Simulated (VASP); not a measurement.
# K2S (Fm-3m) in VASP: a series of runs

K2S is run at these levels: r2SCAN; tasks: relaxation of cell and atoms.

Program: VASP 6.6.1. These are calculated values, not measurements. Logs are shortened: lines on timing, memory, paths and dates and some standing lists are left out, and cuts for length are marked.

### Step 1. The cell of the first run

Symmetry: Fm-3m, No. 225, cubic system. Conventional cell: a = 7.406 Å, b = 7.406 Å, c = 7.406 Å, α = 90.00°, β = 90.00°, γ = 90.00°. K (site symmetry -43m) has 4 S at 3.21 Å and 6 K at 3.70 Å within 4.2 Å. Within 4.2 Å of S (site symmetry m-3m) lie 8 K at 3.21 Å.

### Step 2. Relaxation of cell and atoms, r2SCAN, target pressure 7 GPa, at which the enthalpy is minimised

Input file POSCAR:

```
K2S
1.0
    3.7031286609      3.7031286609      0.0000000000
   -3.7031286609      3.7031286609      0.0000000000
    0.0000000000      3.7031286609      3.7031286609
K S
2 1
Direct
    0.2500000000      0.7500000000      0.5000000000
    0.7500000000      0.2500000000      0.5000000000
    0.0000000000      0.0000000000      0.0000000000
```

Input file INCAR.step1:

```
ALGO = Normal
EDIFF = 1E-5
EDIFFG = -0.005
ENCUT = 550
GGA = PE
GGA_COMPAT = False
IBRION = 2
ISIF = 3
ISMEAR = 0
LASPH = True
LCHARG = False
LREAL = False
LWAVE = True
NELM = 120
NELMIN = 4
NSW = 100
PREC = Accurate
SIGMA = 0.01
```

Input file INCAR.step2:

```
ALGO = Normal
EDIFF = 1E-7
EDIFFG = -0.002
ENCUT = 550
GGA_COMPAT = False
IBRION = 2
ISIF = 3
ISMEAR = 0
ISTART = 1
LASPH = True
LCHARG = False
LMIXTAU = True
LREAL = False
LWAVE = False
METAGGA = R2SCAN
NELM = 120
NELMIN = 4
NSW = 100
PREC = Accurate
PSTRESS = 70.0
SIGMA = 0.01
```

Input file KPOINTS:

```
k-points
0
Gamma
  6 6 6
```

Potentials or basis: VASP PAW PBE potentials, release 64 (K_sv, S).

Started as:

```
$ cat potpaw_PBE.64/K_sv/POTCAR potpaw_PBE.64/S/POTCAR > POTCAR
$ cp INCAR.step1 INCAR
$ mpirun -np 1 vasp_std > vasp.out
$ cp INCAR.step2 INCAR
$ mpirun -np 1 vasp_std > vasp.out
```

OUTCAR:

```text
EDIFF = 1E-7
   EDIFFG = -0.002
   ENCUT = 550
   IBRION = 2
   ISIF = 3
   ISMEAR = 0
   ISTART = 1
   LASPH = True
   LREAL = False
   METAGGA = R2SCAN
   NELM = 120
   NELMIN = 4
   NSW = 100
   PREC = Accurate
   PSTRESS = 70.0

 ion  position               nearest neighbor table
   1  0.250  0.750  0.500-   3 3.21   3 3.21   3 3.21   3 3.21   2 3.70   2 3.70   2 3.70   2 3.70
                             2 3.70   2 3.70
   2  0.750  0.250  0.500-   3 3.21   3 3.21   3 3.21   3 3.21   1 3.70   1 3.70   1 3.70   1 3.70
                             1 3.70   1 3.70
   3  0.000  0.000  0.000-   2 3.21   1 3.21   1 3.21   2 3.21   1 3.21   2 3.21   2 3.21   1 3.21

  LATTYP: Found a face centered cubic cell.
 ALAT       =     7.4062573218

  Lattice vectors:

 A1 = (   0.0000000000,   3.7031286609,   3.7031286609)
 A2 = (   3.7031286609,   0.0000000000,   3.7031286609)
 A3 = (   3.7031286609,   3.7031286609,   0.0000000000)

Analysis of symmetry for initial positions (statically):
=====================================================================
 Subroutine PRICEL returns:
 Original cell was already a primitive cell.

 Routine SETGRP: Setting up the symmetry group for a
 face centered cubic supercell.

 Subroutine GETGRP returns: Found 48 space group operations
 (whereof 48 operations were pure point group operations)
 out of a pool of 48 trial point group operations.

The static configuration has the point symmetry O_h .

Analysis of symmetry for dynamics (positions and initial velocities):
=====================================================================
 Subroutine PRICEL returns:
 Original cell was already a primitive cell.

 Routine SETGRP: Setting up the symmetry group for a
 face centered cubic supercell.

 Subroutine GETGRP returns: Found 48 space group operations
 (whereof 48 operations were pure point group operations)
 out of a pool of 48 trial point group operations.

The dynamic configuration has the point symmetry O_h .

 Subroutine INISYM returns: Found 48 space group operations
 (whereof 48 operations are pure point group operations),
 and found     1 'primitive' translations

----------------------------------------------------------------------------------------

                                     Primitive cell

  volume of cell :     101.5632

  direct lattice vectors                    reciprocal lattice vectors
     3.703128661  3.703128661  0.000000000     0.135020964  0.135020964 -0.135020964
    -3.703128661  3.703128661  0.000000000    -0.135020964  0.135020964 -0.135020964
     0.000000000  3.703128661  3.703128661     0.000000000  0.000000000  0.270041927

  length of vectors
     5.237014775  5.237014775  5.237014775     0.233863169  0.233863169  0.270041927

[... 70 lines left out ...]
   LASPH  =      T    aspherical Exc in radial PAW
   ENCUT  =  550.0 eV  40.42 Ry    6.36 a.u.  10.01 10.01 10.01*2*pi/ulx,y,z
   NELM   =    120;   NELMIN=  4; NELMDL=  0     # of ELM steps
   EDIFF  = 0.1E-06   stopping-criterion for ELM
   LREAL  =      F    real-space projection
   EDIFFG = -.2E-02   stopping-criterion for IOM
   NSW    =    100    number of steps for IOM
   IBRION =      2    ionic relax: 0-MD 1-quasi-New 2-CG
   NFREE  =      1    steps in history (QN), initial steepest desc. (CG)
   ISIF   =      3    stress and relaxation
   ISYM   =      2    0-nonsym 1-usesym 2-fastsym
   POTIM  = 0.5000    time-step for ionic-motion
   TEBEG  =    0.0;   TEEND  =   0.0 temperature during run
   PSTRESS=   70.0 pullay stress
   NELECT =      24.0000    total number of electrons
   NUPDOWN=      -1.0000    fix difference up-down
   EMIN   =  10.00;   EMAX   =-10.00  energy-range for DOS
   EFERMI =   0.00;   METHOD = LEGACY
   ISMEAR =     0;   SIGMA  =   0.01  broadening in eV -4-tet -1-fermi 0-gaus
   EFERMI_NEDOS =   21; number of points for ismear=-14 and -15
   IALGO  =     38    algorithm
   IMIX   =      4    mixing-type and parameters
     AMIX     =   0.40;   BMIX     =  1.00
     AMIX_MAG =   1.60;   BMIX_MAG =  1.00
  volume/ion in A,a.u.               =      33.85       228.46
  Fermi-wavevector in a.u.,A,eV,Ry     =   1.012123  1.912634 13.937701  1.024392
  Thomas-Fermi vector in A             =   2.145213
   LORBIT       =      0    0 simple, 1 ext, 2 COOP (PROOUT), +10 PAW based schemes
   METAGGA = R2SCAN    functional components
   LHFCALC =     F    Hartree Fock is set to
   AEXX    =    0.0000 exact exchange contribution
   IVDW    =     0    specifies the selected vdW correction
   LEPSILON=     F    determine dielectric tensor
   LRPA    =     F    only Hartree local field effects (RPA)
 conjugate gradient relaxation of ions
 non-spin polarized calculation
 Gauss-broadening in eV      SIGMA  =   0.01
  energy-cutoff  :      550.00
  volume of cell :      101.56
 maximum number of plane-waves:      2993
   NGX = 21   NGY = 21   NGZ = 21

--------------------------------------- Ionic step        1  -------------------------------------------

 number of electron      23.9999996 magnetization

 Free energy of the ion-electron system (eV)
  ---------------------------------------------------
  ext. energy  EPLUGINS =         0.00000000
  ---------------------------------------------------
  free energy    TOTEN  =       -23.81367359 eV

  energy without entropy =      -23.81367359  energy(sigma->0) =      -23.81367359

 E-fermi :  -0.5247     XC(G=0):  -7.7087

 val. band max:       -0.6103618194   @ k =   0.5000   0.5000   0.0000
 cond. band min:       2.1471820786   @ k =   0.0000   0.0000   0.0000
 fundamental gap:      2.7575438980
 Fermi energy:        -0.5247223338

 k-point     1 :       0.0000    0.0000    0.0000
  band No.  band energies     occupation
      1     -31.0685      2.00000
      2     -30.9887      2.00000
      3     -13.8874      2.00000
      4     -13.8874      2.00000
      5     -13.8874      2.00000
      6     -13.6566      2.00000
[... 405 lines left out ...]
  energy  without entropy=      -23.4594953493  energy(sigma->0) =      -23.45949535

  enthalpy is  TOTEN    =       -19.8735698650 eV   P V=        3.5859254843

[... ionic steps 4 to 13 ...]

--------------------------------------- Ionic step       14  -------------------------------------------

 number of electron      24.0000001 magnetization

------------------------ aborting loop because EDIFF is reached ----------------------------------------
[... 73 lines left out ...]
--------------------------------------- Ionic step       16  -------------------------------------------

 number of electron      24.0000001 magnetization

 Free energy of the ion-electron system (eV)
  ---------------------------------------------------
  ext. energy  EPLUGINS =         0.00000000
  ---------------------------------------------------
  free energy    TOTEN  =       -23.46083085 eV

  energy without entropy =      -23.46083085  energy(sigma->0) =      -23.46083085

 E-fermi :   0.3070     XC(G=0):  -8.5995

 val. band max:        0.2466881081   @ k =   0.5000   0.5000   0.0000
 cond. band min:       3.5471792312   @ k =   0.0000   0.0000   0.0000
 fundamental gap:      3.3004911231
 Fermi energy:         0.3069602434

 k-point     1 :       0.0000    0.0000    0.0000
  band No.  band energies     occupation
      1     -29.9085      2.00000
      2     -29.7252      2.00000
      3     -12.8057      2.00000
      4     -12.8057      2.00000
      5     -12.8057      2.00000
      6     -12.3969      2.00000
[... 327 lines left out ...]
  energy  without entropy=      -23.4608308458  energy(sigma->0) =      -23.46083085

  enthalpy is  TOTEN    =       -19.8735710234 eV   P V=        3.5872598223

 reached required accuracy - stopping structural energy minimisation
```

OSZICAR.step1:

```text
N       E                     dE             d eps       ncg     rms          rms(c)
DAV:   1     0.163790915690E+03    0.16379E+03   -0.11441E+04   512   0.134E+03
DAV:   2     0.276030590670E+01   -0.16103E+03   -0.15765E+03   568   0.351E+02
DAV:   3    -0.105407534788E+02   -0.13301E+02   -0.13283E+02   936   0.790E+01
DAV:   4    -0.108467364046E+02   -0.30598E+00   -0.30587E+00   736   0.115E+01
[... 49 lines left out ...]
       N       E                     dE             d eps       ncg     rms          rms(c)
DAV:   1    -0.942123008709E+01   -0.49225E-03   -0.13464E-02   568   0.113E+00    0.163E-01
DAV:   2    -0.942081753844E+01    0.41255E-03   -0.12696E-03   760   0.306E-01    0.635E-02
DAV:   3    -0.942070040438E+01    0.11713E-03   -0.35748E-04   904   0.151E-01    0.513E-02
DAV:   4    -0.942070007706E+01    0.32732E-06   -0.16352E-05   520   0.193E-02
   7 F= -.94207001E+01 E0= -.94207001E+01  d E =-.371863E-02
```

Run time: 25 min. Hardware: 1 thread of Intel Xeon 6975P-C (Granite Rapids), shared host; peak memory 0.28 GiB.

Results:

* Free energy: -23.4608 eV
* Relaxed volume: 27.37 Å³/atom
* Relaxed cell: a = 4.879 Å, b = 4.879 Å, c = 4.879 Å, α = 60.00°, β = 60.00°, γ = 90.00°
* Space group after relaxing (to 0.1 Å): Fm-3m (No. 225)
* Energy change on relaxing (the run minimises the enthalpy): +117.6 meV/atom
* Ionic steps: 16
* Pressure after relaxing: 7.0 GPa
* Band gap on the k mesh: 3.30 eV (least direct gap 3.69 eV)

Step by step:
| step | energy change (eV) | largest force (eV/Å) | pressure (GPa) | volume (Å³) |
| --- | --- | --- | --- | --- |
| 1 | 0.0000 | 0.0000 | 0.02 | 101.56 |
| 2 | 0.3846 | 0.0000 | 7.42 | 81.40 |
| 3 | 0.3542 | 0.0000 | 7.02 | 82.08 |
| 4 | 0.3385 | 0.0000 | 6.81 | 82.44 |
| 5 | 0.3389 | 0.0000 | 6.81 | 82.43 |
| 6 | 0.3400 | 0.0000 | 6.83 | 82.40 |
| 7 | 0.3400 | 0.0000 | 6.83 | 82.40 |
| 8 | 0.3401 | 0.0000 | 6.83 | 82.40 |
| 9 | 0.3402 | 0.0000 | 6.83 | 82.40 |
| 10 | 0.3404 | 0.0000 | 6.83 | 82.40 |
| 11 | 0.3407 | 0.0000 | 6.84 | 82.39 |
| 12 | 0.3415 | 0.0000 | 6.85 | 82.37 |
| 13 | 0.3429 | 0.0000 | 6.87 | 82.34 |
| 14 | 0.3458 | 0.0000 | 6.91 | 82.27 |
| 15 | 0.3518 | 0.0000 | 6.99 | 82.13 |
| 16 | 0.3528 | 0.0000 | 7.00 | 82.11 |

Final structure:
```cif
data_structure
_symmetry_space_group_name_H-M 'P 1'
_symmetry_Int_Tables_number 1
_cell_length_a 4.8786
_cell_length_b 4.8786
_cell_length_c 4.8786
_cell_angle_alpha 60.000
_cell_angle_beta 60.000
_cell_angle_gamma 90.000
_cell_volume 82.11
loop_
_atom_site_label
_atom_site_type_symbol
_atom_site_fract_x
_atom_site_fract_y
_atom_site_fract_z
_atom_site_occupancy
K1 K 0.25000 0.75000 0.50000 1
K2 K 0.75000 0.25000 0.50000 1
S1 S 0.00000 0.00000 0.00000 1
```

Levels at points of the mesh, in eV from the valence-band top:
```
           k point  band 10  band 11  band 12  band 13  band 14  band 15
(0.00, 0.00, 0.00)    -0.47    -0.47    -0.47     3.30     5.87     5.87
(0.50, 0.00, 0.00)    -0.72    -0.19    -0.19     5.28     6.49     6.49
(0.50, 0.50, 0.00)    -0.97     0.00     0.00     3.69     6.24     7.36
```

Caveat: the cell is relaxed towards a set pressure, so the run minimises the enthalpy, not the energy; the volume moved by over 15 % at a fixed basis, so the end points are rough; the PAW data sets were made with another functional, which shifts forces and pressure a little.

### Step 3. Relaxation of cell and atoms, r2SCAN, target pressure 10 GPa, at which the enthalpy is minimised

POSCAR is that of step 2.

Input file INCAR.step1:

```
SYSTEM = K2S
PREC = Accurate
ENCUT = 550
ISMEAR = 0
SIGMA = 0.01
LREAL = .False.
LASPH = .True.
NELM = 120
GGA = PE
ALGO = Normal
EDIFF = 1E-5
LWAVE = .True.
LCHARG = .False.
GGA_COMPAT = .False.
IBRION = 2
ISIF = 3
EDIFFG = -0.005
NELMIN = 4
NSW = 100
```

Input file INCAR.step2:

```
SYSTEM = K2S
PREC = Accurate
ENCUT = 550
EDIFF = 1E-7
ISMEAR = 0
SIGMA = 0.01
LREAL = .False.
LASPH = .True.
NELM = 120
ALGO = Normal
ISIF = 3
LWAVE = .False.
LCHARG = .False.
METAGGA = R2SCAN
LMIXTAU = .True.
IBRION = 2
NSW = 100
EDIFFG = -0.002
PSTRESS = 100.0
ISTART = 1
GGA_COMPAT = .False.
NELMIN = 4
```

Input file KPOINTS:

```
regular mesh
0
Gamma
  6 6 6
  0 0 0
```

Potentials or basis: VASP PAW PBE potentials, release 64 (K_sv, S).

Started as:

```
$ cat potpaw_PBE.64/K_sv/POTCAR potpaw_PBE.64/S/POTCAR > POTCAR
$ cp INCAR.step1 INCAR
$ mpirun -np 1 vasp_std > vasp.out
$ cp INCAR.step2 INCAR
$ mpirun -np 1 vasp_std > vasp.out
```

Wall time 25 min (1 thread of Intel Xeon 6975P-C (Granite Rapids), shared host); peak memory 0.29 GiB.

It converged, with:

* Free energy: -23.2237 eV
* Relaxed volume: 25.87 Å³/atom
* Relaxed cell: a = 4.788 Å, b = 4.788 Å, c = 4.788 Å, α = 60.00°, β = 60.00°, γ = 90.00°
* Space group after relaxing (to 0.1 Å): Fm-3m (No. 225)
* Energy change on relaxing (the run minimises the enthalpy): +196.7 meV/atom
* Ionic steps: 16
* Pressure after relaxing: 10.0 GPa
* Band gap on the k mesh: 3.44 eV (least direct gap 3.66 eV)

The path:
```csv
step,energy change (eV),largest force (eV/Å),pressure (GPa),volume (Å³)
1,0.0000,0.0000,0.02,101.56
2,0.8787,0.0000,13.38,73.62
3,0.5957,0.0000,10.07,77.51
4,0.5685,0.0000,9.74,77.95
5,0.5691,0.0000,9.74,77.94
6,0.5708,0.0000,9.77,77.91
7,0.5708,0.0000,9.77,77.91
8,0.5709,0.0000,9.77,77.91
9,0.5710,0.0000,9.77,77.91
10,0.5713,0.0000,9.77,77.90
11,0.5717,0.0000,9.78,77.90
12,0.5727,0.0000,9.79,77.88
13,0.5747,0.0000,9.81,77.85
14,0.5787,0.0000,9.86,77.78
15,0.5867,0.0000,9.96,77.65
16,0.5900,0.0000,10.00,77.60
```

Final structure:
```
K S
1.0
     3.38540    3.38540    0.00000
    -3.38540    3.38540    0.00000
     0.00000    3.38540    3.38540
K S
2 1
Direct
  0.25000 0.75000 0.50000
  0.75000 0.25000 0.50000
  0.00000 0.00000 0.00000
```

Levels at points of the mesh, in eV from the valence-band top:
| k point | band 8 | band 9 | band 10 | band 11 | band 12 | band 13 | band 14 | band 15 | band 16 |
| --- | --- | --- | --- | --- | --- | --- | --- | --- | --- |
| (0.00, 0.00, 0.00) | -12.57 | -10.38 | -0.57 | -0.57 | -0.57 | 3.44 | 5.80 | 5.80 | 8.94 |
| (0.50, 0.00, 0.00) | -12.81 | -9.79 | -0.76 | -0.24 | -0.24 | 5.33 | 6.52 | 6.52 | 6.95 |
| (0.50, 0.50, 0.00) | -12.41 | -9.72 | -1.06 | 0.00 | 0.00 | 3.66 | 6.30 | 7.37 | 8.61 |

Caveat: the cell is relaxed towards a set pressure, so the run minimises the enthalpy, not the energy; the volume moved by over 15 % at a fixed basis, so the end points are rough; the PAW data sets were made with another functional, which shifts forces and pressure a little. A k mesh can miss the band edges.

### Step 4. Relaxation of cell and atoms, r2SCAN, target pressure 15 GPa, at which the enthalpy is minimised

POSCAR is that of step 3.

Input file INCAR.step1:

```
PREC = Accurate
ENCUT = 550
ISMEAR = 0
SIGMA = 0.01
LREAL = F
LASPH = T
NELM = 120
GGA = PE
ALGO = Normal
EDIFF = 1E-5
LWAVE = T
LCHARG = F
GGA_COMPAT = F
IBRION = 2
ISIF = 3
EDIFFG = -0.005
NELMIN = 4
NSW = 100
```

Input file INCAR.step2:

```
PREC = Accurate
ENCUT = 550
EDIFF = 1E-7
ISMEAR = 0
SIGMA = 0.01
LREAL = F
LASPH = T
NELM = 120
ALGO = Normal
ISIF = 3
LWAVE = F
LCHARG = F
METAGGA = R2SCAN
LMIXTAU = T
IBRION = 2
NSW = 100
EDIFFG = -0.002
PSTRESS = 150.0
ISTART = 1
GGA_COMPAT = F
NELMIN = 4
```

Input file KPOINTS:

```
Automatic mesh
0
Gamma
  6 6 6
```

Started as:

```
$ cat potpaw_PBE.64/K_sv/POTCAR potpaw_PBE.64/S/POTCAR > POTCAR
$ cp INCAR.step1 INCAR
$ mpirun -np 1 vasp_std > vasp.out
$ cp INCAR.step2 INCAR
$ mpirun -np 1 vasp_std > vasp.out
```

Run time: 16 min. Hardware: 1 thread of Intel Xeon 6975P-C (Granite Rapids), shared host; peak memory 0.28 GiB.

Results (log left out):

| Property | Result |
| --- | --- |
| Free energy | -22.7922 eV |
| Relaxed volume | 24.00 Å³/atom |
| Relaxed cell | a = 4.670 Å, b = 4.670 Å, c = 4.670 Å, α = 60.00°, β = 60.00°, γ = 90.00° |
| Space group after relaxing (to 0.1 Å) | Fm-3m (No. 225) |
| Energy change on relaxing (the run minimises the enthalpy) | +340.5 meV/atom |
| Ionic steps | 6 |
| Pressure after relaxing | 15.0 GPa |
| Band gap on the k mesh | 3.58 eV |

Step by step:
```tsv
step	energy change (eV)	largest force (eV/Å)	pressure (GPa)	volume (Å³)
1	0.0000	0.0000	0.02	101.56
2	2.4064	0.0000	30.02	61.79
3	1.0056	0.0000	14.83	72.18
4	1.0547	0.0000	15.38	71.66
5	1.0027	0.0000	14.79	72.21
6	1.0214	0.0000	15.00	72.01
```

Final structure:
```
CELL_PARAMETERS angstrom
3.30206 3.30206 0.00000
-3.30206 3.30206 0.00000
0.00000 3.30206 3.30206
ATOMIC_POSITIONS crystal
K 0.25000 0.75000 0.50000
K 0.75000 0.25000 0.50000
S 0.00000 0.00000 0.00000
```

Levels at points of the mesh, in eV from the valence-band top:
```tsv
k point	band 10	band 11	band 12	band 13	band 14	band 15
(0.00, 0.00, 0.00)	-0.73	-0.73	-0.73	3.63	5.68	5.68
(0.50, 0.00, 0.00)	-0.80	-0.32	-0.32	5.38	6.54	6.54
(0.50, 0.50, 0.00)	-1.18	0.00	0.00	3.58	6.36	7.35
```

Caveat: the cell is relaxed towards a set pressure, so the run minimises the enthalpy, not the energy; the volume moved by over 15 % at a fixed basis, so the end points are rough; the PAW data sets were made with another functional, which shifts forces and pressure a little. A k mesh can miss the band edges.

### Step 5. Summary

| cell | gap on the mesh (eV) | pressure (GPa) |
| --- | --- | --- |
| relaxed to 7 GPa | 3.30 | 7.0 |
| relaxed to 10 GPa | 3.44 | 10.0 |
| relaxed to 15 GPa | 3.58 | 15.0 |

Alike in all rows: task relaxation of cell and atoms; level r2SCAN; potentials or basis VASP PAW PBE potentials, release 64 (K_sv, S); no spin polarisation; k mesh 6 × 6 × 6; cutoff (eV) 550; smearing gaussian 0.01 eV.

Caveats: the cell is relaxed towards a set pressure, so the run minimises the enthalpy, not the energy; the volume moved by over 15 % at a fixed basis, so the end points are rough; the PAW data sets were made with another functional, which shifts forces and pressure a little.

Absolute energies hang on the potentials; compare differences alone.
